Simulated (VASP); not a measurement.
## HfO2: single point with PBEsol

The system is HfO2.

```
CELL_PARAMETERS angstrom
0.00000 2.52225 2.52225
2.52225 0.00000 2.52225
2.52225 2.52225 0.00000
ATOMIC_POSITIONS crystal
Hf 0.00000 0.00000 0.00000
O 0.25000 0.25000 0.25000
O 0.75000 0.75000 0.75000
```

```json
{
 "Program": "VASP 6.6.1",
 "Task": "single point",
 "Functional": "PBEsol",
 "Potentials or basis": "VASP PAW PBE potentials, release 64 (Hf_pv, O)",
 "Cutoff": "600 eV",
 "k mesh": "8 × 8 × 8",
 "Occupations": "gaussian, width 0.02 eV",
 "Spin": "no spin polarisation",
 "Dipole correction": "no",
 "Further INCAR settings": "ALGO = Normal; EDIFF = 1e-06; NBANDS = 18"
}
```

```yaml
Pressure: -4.0 GPa
Band_gap_on_the_k_mesh: 3.71 eV
```

Levels at points of the mesh, in eV from the valence-band top:
```tsv
k point	band 7	band 8	band 9	band 10	band 11	band 12	band 13	band 14	band 15	band 16
(0.00, 0.00, 0.00)	-5.50	-5.50	-0.62	-0.62	-0.62	3.82	3.82	5.77	10.61	10.61
(0.50, 0.00, 0.00)	-4.44	-3.11	-2.81	-1.87	-1.87	4.58	4.58	7.10	8.89	9.53
(0.50, 0.50, 0.00)	-3.54	-3.54	-1.57	-1.57	0.00	3.71	5.51	6.73	8.27	8.27
```

Run time: 18 s on 1 thread of Intel(R) Xeon(R) Processor (Emerald Rapids), with other jobs on the host, peak memory 0.17 GiB.

Caveat: the cell stands under tension; the PAW data sets were made with another functional, which shifts forces and pressure a little; spin-orbit coupling is left out, which moves the levels of the heavy elements. A k mesh can miss the band edges.
